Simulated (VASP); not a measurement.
# FePt (P4/mmm) in VASP: settings compared, part 2 of 3

VASP 6.6.1.

## Step 3: Single point, LDA, collinear spin, ferromagnetic start

File INCAR:

```
PREC = Accurate
ENCUT = 600
EDIFF = 1E-6
ISMEAR = 0
SIGMA = 0.05
LREAL = False
LASPH = True
NELM = 200
ALGO = Normal
ISIF = 2
LWAVE = False
LCHARG = True
ISPIN = 2
MAGMOM = 0 3
LORBIT = 11
LMAXMIX = 4
LELF = True
LVHAR = True
NBANDS = 20
GGA_COMPAT = False
```

File KPOINTS:

```
Automatic mesh
0
Gamma
  10 10 7
```

File POSCAR:

```
FePt
1.0
    2.7235000000      0.0000000000      0.0000000000
    0.0000000000      2.7235000000      0.0000000000
    0.0000000000      0.0000000000      3.7200000000
Pt Fe
1 1
Direct
    0.5000000000      0.5000000000      0.5000000000
    0.0000000000      0.0000000000      0.0000000000
```

Potentials or basis: VASP PAW LDA potentials, release 64 (Pt, Fe).

Command:

```bash
$ cat potpaw_LDA.64/Pt/POTCAR potpaw_LDA.64/Fe/POTCAR > POTCAR
$ mpirun -np 1 vasp_std > vasp.out
```

OUTCAR:

```text
PREC = Accurate
   ENCUT = 600
   EDIFF = 1E-6
   ISMEAR = 0
   LREAL = False
   LASPH = True
   NELM = 200
   ISIF = 2
   ISPIN = 2
   LORBIT = 11

 ion  position               nearest neighbor table
   1  0.500  0.500  0.500-   2 2.68   2 2.68   2 2.68   2 2.68   2 2.68   2 2.68   2 2.68   2 2.68

   2  0.000  0.000  0.000-   1 2.68   1 2.68   1 2.68   1 2.68   1 2.68   1 2.68   1 2.68   1 2.68

  LATTYP: Found a simple tetragonal cell.
 ALAT       =     2.7235000000
 C/A-ratio  =     1.3658894804

  Lattice vectors:

 A1 = (   2.7235000000,   0.0000000000,   0.0000000000)
 A2 = (   0.0000000000,   2.7235000000,   0.0000000000)
 A3 = (   0.0000000000,   0.0000000000,   3.7200000000)

Analysis of symmetry for initial positions (statically):
=====================================================================
 Subroutine PRICEL returns:
 Original cell was already a primitive cell.

 Routine SETGRP: Setting up the symmetry group for a
 simple tetragonal supercell.

 Subroutine GETGRP returns: Found 16 space group operations
 (whereof 16 operations were pure point group operations)
 out of a pool of 16 trial point group operations.

The static configuration has the point symmetry D_4h.

Analysis of symmetry for dynamics (positions and initial velocities):
=====================================================================
 Subroutine PRICEL returns:
 Original cell was already a primitive cell.

 Routine SETGRP: Setting up the symmetry group for a
 simple tetragonal supercell.

 Subroutine GETGRP returns: Found 16 space group operations
 (whereof 16 operations were pure point group operations)
 out of a pool of 16 trial point group operations.

The dynamic configuration has the point symmetry D_4h.

Analysis of structural, dynamic, and magnetic symmetry:
=====================================================================
 Subroutine PRICEL returns:
 Original cell was already a primitive cell.

 Routine SETGRP: Setting up the symmetry group for a
 simple tetragonal supercell.

 Subroutine GETGRP returns: Found 16 space group operations
 (whereof 16 operations were pure point group operations)
 out of a pool of 16 trial point group operations.

The overall configuration has the point symmetry D_4h.

 Subroutine INISYM returns: Found 16 space group operations
 (whereof 16 operations are pure point group operations),
 and found     1 'primitive' translations

----------------------------------------------------------------------------------------

                                     Primitive cell

  volume of cell :      27.5929

  direct lattice vectors                    reciprocal lattice vectors
     2.723500000  0.000000000  0.000000000     0.367174592  0.000000000  0.000000000
     0.000000000  2.723500000  0.000000000     0.000000000  0.367174592  0.000000000
     0.000000000  0.000000000  3.720000000     0.000000000  0.000000000  0.268817204

  length of vectors
     2.723500000  2.723500000  3.720000000     0.367174592  0.367174592  0.268817204

  position of ions in fractional coordinates (direct lattice)
     0.500000000  0.500000000  0.500000000
     0.000000000  0.000000000  0.000000000
[... 61 lines left out ...]
   total plane-waves  NPLWV =  17280
   dimension x,y,z NGX =    24 NGY =   24 NGZ =   30
   dimension x,y,z NGXF=    48 NGYF=   48 NGZF=   60
   ions per type =               1   1
   NGX,Y,Z   is equivalent  to a cutoff of  14.65, 14.65, 13.41 a.u.
   NGXF,Y,Z  is equivalent  to a cutoff of  29.30, 29.30, 26.81 a.u.
 SYSTEM =  unknown system
   PREC   = accura    normal or accurate (medium, high low for compatibility)
   ISTART =      0    job   : 0-new  1-cont  2-samecut
   ICHARG =      2    charge: 1-file 2-atom 10-const
   ISPIN  =      2    spin polarized calculation?
   LNONCOLLINEAR =      F non collinear calculations
   LSORBIT =      F    spin-orbit coupling
   LASPH  =      T    aspherical Exc in radial PAW
   ENCUT  =  600.0 eV  44.10 Ry    6.64 a.u.   5.44  5.44  7.43*2*pi/ulx,y,z
   NELM   =    200;   NELMIN=  2; NELMDL= -5     # of ELM steps
   EDIFF  = 0.1E-05   stopping-criterion for ELM
   LREAL  =      F    real-space projection
[... 7 lines left out ...]
   TEBEG  =    0.0;   TEEND  =   0.0 temperature during run
   PSTRESS=    0.0 pullay stress
   NELECT =      18.0000    total number of electrons
   NUPDOWN=      -1.0000    fix difference up-down
   EMIN   =  10.00;   EMAX   =-10.00  energy-range for DOS
   EFERMI =   0.00;   METHOD = LEGACY
   ISMEAR =     0;   SIGMA  =   0.05  broadening in eV -4-tet -1-fermi 0-gaus
   EFERMI_NEDOS =   21; number of points for ismear=-14 and -15
   IALGO  =     38    algorithm
   IMIX   =      4    mixing-type and parameters
     AMIX     =   0.40;   BMIX     =  1.00
     AMIX_MAG =   1.60;   BMIX_MAG =  1.00
  volume/ion in A,a.u.               =      13.80        93.10
  Fermi-wavevector in a.u.,A,eV,Ry     =   1.419819  2.683070 27.427809  2.015887
  Thomas-Fermi vector in A             =   2.540800
   LORBIT       =     11    0 simple, 1 ext, 2 COOP (PROOUT), +10 PAW based schemes
   GGA     = CA    functional components
   LHFCALC =     F    Hartree Fock is set to
   AEXX    =    0.0000 exact exchange contribution
   IVDW    =     0    specifies the selected vdW correction
   LEPSILON=     F    determine dielectric tensor
   LRPA    =     F    only Hartree local field effects (RPA)
 spin polarized calculation
 Gauss-broadening in eV      SIGMA  =   0.05
  energy-cutoff  :      600.00
  volume of cell :       27.59
 maximum number of plane-waves:       936
 NGX is ok and might be reduce to    24
   NGX = 11   NGY = 11   NGZ = 15

 number of electron      18.0000002 magnetization       3.1928944

 Free energy of the ion-electron system (eV)
  ---------------------------------------------------
  ext. energy  EPLUGINS =         0.00000000
  ---------------------------------------------------
  free energy    TOTEN  =       -16.94427021 eV

  energy without entropy =      -16.94223113  energy(sigma->0) =      -16.94325067

 E-fermi :   8.4890     XC(G=0): -13.3079

 val. band max:        8.4790870106   @ k =   0.5000   0.2000   0.4286
 cond. band min:       8.4906288184   @ k =   0.5000   0.2000   0.2857
 fundamental gap:      0.0115418077
 Fermi energy:         8.4889807237

 spin component 1

 k-point     1 :       0.0000    0.0000    0.0000
  band No.  band energies     occupation
      1      -1.1021      1.00000
      2       2.2099      1.00000
      3       2.3241      1.00000
      4       5.1737      1.00000
      5       5.1737      1.00000
      6       5.7366      1.00000
[... 541 lines left out ...]
     19      31.4660      0.00000
     20      31.7252      0.00000

 [... further k-points ...]

 spin component 2

 k-point     1 :       0.0000    0.0000    0.0000
  band No.  band energies     occupation
      1      -0.8671      1.00000
      2       2.6736      1.00000
      3       2.7327      1.00000
      4       6.1042      1.00000
      5       6.1042      1.00000
      6       7.7044      1.00000
[... 541 lines left out ...]
     19      31.7634      0.00000
     20      32.0417      0.00000

 [... further k-points ...]

------------------------ aborting loop because EDIFF is reached ----------------------------------------

  FORCE on cell =-STRESS in cart. coord.  units (eV):
  Direction    XX          YY          ZZ          XY          YZ          ZX
  --------------------------------------------------------------------------------------
  -------------------------------------------------------------------------------------
  Total       -2.2771616     -2.2771616     -1.9947394      0.0000000     -0.0000000      0.0000000
  in kB     -132.2229177   -132.2229177   -115.8241331      0.0000000     -0.0000000      0.0000000
  external PRESSURE =    -126.7566561 kB  Pullay stress =       0.0000000 kB

 VOLUME and BASIS-vectors are now :
 -----------------------------------------------------------------------------
  energy-cutoff  :      600.00
  volume of cell :       27.59
      direct lattice vectors                 reciprocal lattice vectors
     2.723500000  0.000000000  0.000000000     0.367174592  0.000000000  0.000000000
     0.000000000  2.723500000  0.000000000     0.000000000  0.367174592  0.000000000
     0.000000000  0.000000000  3.720000000     0.000000000  0.000000000  0.268817204

 POSITION                                       TOTAL-FORCE (eV/Angst)
 -----------------------------------------------------------------------------------
      1.36175      1.36175      1.86000         0.000000      0.000000      0.000000
      0.00000      0.00000      0.00000         0.000000      0.000000      0.000000
 -----------------------------------------------------------------------------------
    total drift:                                0.000000      0.000000     -0.000000

  FREE ENERGIE OF THE ION-ELECTRON SYSTEM (eV)
  ---------------------------------------------------
  free  energy   TOTEN  =       -16.9442702105 eV

  energy  without entropy=      -16.9422311287  energy(sigma->0) =      -16.94325067

 total charge

# of ion       s       p       d       tot
------------------------------------------
    1        0.713   0.657   8.051   9.420
    2        0.412   0.449   6.158   7.018
--------------------------------------------------
tot          1.124   1.105  14.209  16.439

 magnetization (x)

# of ion       s       p       d       tot
------------------------------------------
    1       -0.022  -0.050   0.415   0.343
    2        0.002  -0.001   2.798   2.799
--------------------------------------------------
tot         -0.019  -0.051   3.213   3.142
```

Wall time 34 s (1 thread of Intel Xeon 6975P-C (Granite Rapids), shared host); peak memory 0.21 GiB.

Results:

```yaml
Free_energy: -16.9443 eV
Pressure: -12.7 GPa
Net_moment: 3.19 μB per cell
Site_moments: Pt +0.34; Fe +2.80 μB
Valence_electrons_inside_the_program's_atomic_spheres: Pt 9.42; Fe 7.02
```

Levels at points of the mesh, in eV from the Fermi level:
Spin up:
```
           k point  band 7  band 8  band 9  band 10  band 11  band 12  band 13  band 14  band 15  band 16
(0.00, 0.00, 0.00)   -1.88   -1.67   -0.42    -0.23    -0.23     2.28     9.85    11.63    11.63    17.16
(0.50, 0.00, 0.00)   -2.67   -2.23   -1.89    -1.60     0.34     2.06    10.50    10.60    12.56    13.34
(0.50, 0.50, 0.00)   -0.36   -0.28   -0.28     0.58     1.60     1.60     7.65    10.12    10.90    12.33
```
Spin down:
```
           k point  band 5  band 6  band 7  band 8  band 9  band 10  band 11  band 12
(0.00, 0.00, 0.00)   -2.38   -0.78   -0.78    0.44    1.47     1.62     1.62     2.59
(0.50, 0.00, 0.00)   -2.45   -1.37   -1.21   -0.98    0.31     0.62     2.35     2.53
(0.50, 0.50, 0.00)    0.87    1.12    1.48    1.69    1.69     1.74     1.89     1.89
```

Caveat: the cell stands under tension; spin-orbit coupling is left out, which moves the levels of the heavy elements.

## Step 4: Single point, PBEsol

File INCAR:

```
SYSTEM = FePt
PREC = Accurate ; ENCUT = 520
EDIFF = 1E-6 ; ISMEAR = -1
SIGMA = 0.05 ; LREAL = .FALSE.
LASPH = .TRUE. ; NELM = 60
ALGO = Normal ; ISIF = 2
LWAVE = .FALSE. ; LCHARG = .FALSE.
GGA = PS ; NBANDS = 16
```

File KPOINTS:

```
Automatic mesh
0
G
  10 10 7
  0 0 0
```

POSCAR is that of step 3.

Potentials or basis: VASP PAW PBE potentials, release 64 (Pt, Fe).

Command:

```bash
$ cat potpaw_PBE.64/Pt/POTCAR potpaw_PBE.64/Fe/POTCAR > POTCAR
$ mpirun -np 1 vasp_std > vasp.out
```

OUTCAR:

```text
SYSTEM = FePt
   PREC = Accurate
   ENCUT = 520
   EDIFF = 1E-6
   ISMEAR = -1
   LREAL = .FALSE.
   LASPH = .TRUE.
   NELM = 60
   ISIF = 2
   GGA = PS

 ion  position               nearest neighbor table
   1  0.500  0.500  0.500-   2 2.68   2 2.68   2 2.68   2 2.68   2 2.68   2 2.68   2 2.68   2 2.68

   2  0.000  0.000  0.000-   1 2.68   1 2.68   1 2.68   1 2.68   1 2.68   1 2.68   1 2.68   1 2.68

  LATTYP: Found a simple tetragonal cell.
 ALAT       =     2.7235000000
[... 646 lines left out ...]
------------------------ aborting loop because EDIFF is reached ----------------------------------------

  FORCE on cell =-STRESS in cart. coord.  units (eV):
  Direction    XX          YY          ZZ          XY          YZ          ZX
  --------------------------------------------------------------------------------------
  -------------------------------------------------------------------------------------
  Total       -4.1243970     -4.1243970     -3.4441165      0.0000000      0.0000000     -0.0000000
  in kB     -239.4822587   -239.4822587   -199.9819128      0.0000000      0.0000000     -0.0000000
  external PRESSURE =    -226.3154768 kB  Pullay stress =       0.0000000 kB

 VOLUME and BASIS-vectors are now :
 -----------------------------------------------------------------------------
  energy-cutoff  :      520.00
  volume of cell :       27.59
      direct lattice vectors                 reciprocal lattice vectors
     2.723500000  0.000000000  0.000000000     0.367174592  0.000000000  0.000000000
     0.000000000  2.723500000  0.000000000     0.000000000  0.367174592  0.000000000
     0.000000000  0.000000000  3.720000000     0.000000000  0.000000000  0.268817204

 POSITION                                       TOTAL-FORCE (eV/Angst)
 -----------------------------------------------------------------------------------
      1.36175      1.36175      1.86000         0.000000      0.000000      0.000000
      0.00000      0.00000      0.00000         0.000000      0.000000      0.000000
 -----------------------------------------------------------------------------------
    total drift:                               -0.000000      0.000000      0.000000

  FREE ENERGIE OF THE ION-ELECTRON SYSTEM (eV)
  ---------------------------------------------------
  free  energy   TOTEN  =       -15.5886930836 eV

  energy  without entropy=      -15.5530307466  energy(sigma->0) =      -15.57086192
```

stdout:

```text
POSCAR found type information on POSCAR PtFe
 POSCAR found :  2 types and       2 ions
 scaLAPACK will be used
 -----------------------------------------------------------------------------
|                                                                             |
|                                                                             |
|     You enforced a specific xc type in the INCAR file but a different       |
|     I HOPE YOU KNOW WHAT YOU ARE DOING!                                     |
|                                                                             |
 -----------------------------------------------------------------------------

 LDA part: xc-table for (Slater+PW92), standard interpolation
 POSCAR, INCAR and KPOINTS ok, starting setup
 FFT: planning ... GRIDC
 FFT: planning ... GRID_SOFT
 FFT: planning ... GRID
 WAVECAR not read
 entering main loop
```

It took 40 s on 1 thread of Intel Xeon Platinum 8259CL at 2.50GHz (Skylake/Cascade Lake), shared host; peak memory 0.16 GiB.

Results:

- Free energy: -15.5887 eV
- Pressure: -22.6 GPa
- Band gap on the k mesh: zero (bands 9 and 10 overlap by 1.29 eV)

Stress tensor (GPa, compression positive):
```
-23.95   0.00   0.00
  0.00 -23.95   0.00
  0.00   0.00 -20.00
```

Caveat: the cell stands under tension; the PAW data sets were made with another functional, which shifts forces and pressure a little; spin-orbit coupling is left out, which moves the levels of the heavy elements; the run has no spin polarisation.

(Part 2 of 3 ends here.)
